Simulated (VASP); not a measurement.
Wanted: the native input for a VASP 6.6.1 run.

- Task: single point
- Functional: PBE
- Potentials or basis: VASP PAW PBE potentials, release 64 (Ta_pv, I)
- Cutoff: 520 eV
- k mesh: 6 × 6 × 3
- Occupations: gaussian, width 0.05 eV
- Spin: collinear spin
- Starting moments: [0.96, -0.96, 0.0, 0.0, 0.0, 0.0, 0.0, 0.0] μB
- Dipole correction: no
- Further INCAR settings: ALGO = Normal; EDIFF = 1e-06; NBANDS = 46

The structure of TaI3 lies in POSCAR:

```
TaI3
1.0
    5.6452917423      0.0000000000      5.6452917424
    0.0000000000      5.6452917423      5.6452917424
   -0.0000000001     -0.0000000001     11.2905834847
Ta I
2 6
Direct
    0.0000000000      0.0000000000      0.0000000000
    0.0000000000      0.0000000000      0.5000000000
    0.5000000000      0.0000000000      0.7500000000
    0.0000000000      0.0000000000      0.2500000000
    0.0000000000      0.5000000000      0.7500000000
    0.5000000000      0.0000000000      0.2500000000
    0.0000000000      0.0000000000      0.7500000000
    0.0000000000      0.5000000000      0.2500000000
```

The input as run:

INCAR

```
SYSTEM = TaI3
PREC = Accurate ; ENCUT = 520
EDIFF = 1E-6 ; ISMEAR = 0
SIGMA = 0.05 ; LREAL = .FALSE.
LASPH = .TRUE. ; NELM = 150
ALGO = Normal ; ISIF = 2
LWAVE = .FALSE. ; LCHARG = .FALSE.
ISPIN = 2 ; MAGMOM = 0.96 -0.96 0 0 0 0 0 0
LORBIT = 11 ; LMAXMIX = 4
GGA = PE ; NBANDS = 46
```

KPOINTS

```
Automatic mesh
0
G
  6 6 3
  0 0 0
```

Potentials or basis: VASP PAW PBE potentials, release 64 (Ta_pv, I).

The run is started by

```sh
$ cat potpaw_PBE.64/Ta_pv/POTCAR potpaw_PBE.64/I/POTCAR > POTCAR
$ mpirun -np 1 vasp_std > vasp.out
```

It gave:

* Pressure: -0.7 GPa
* Band gap on the k mesh: zero (filled and empty bands overlap)
* Net moment: 0.00 μB per cell
* Site moments: Ta +0.97, -0.97; I +0.00 μB
* Valence electrons inside the program's atomic spheres: Ta 8.63; I 4.32

Caveat: spin-orbit coupling is left out, which moves the levels of the heavy elements.

It took 15 min on 1 thread of Intel(R) Xeon(R) Processor (Emerald Rapids) (shared host), peak memory 0.99 GiB.
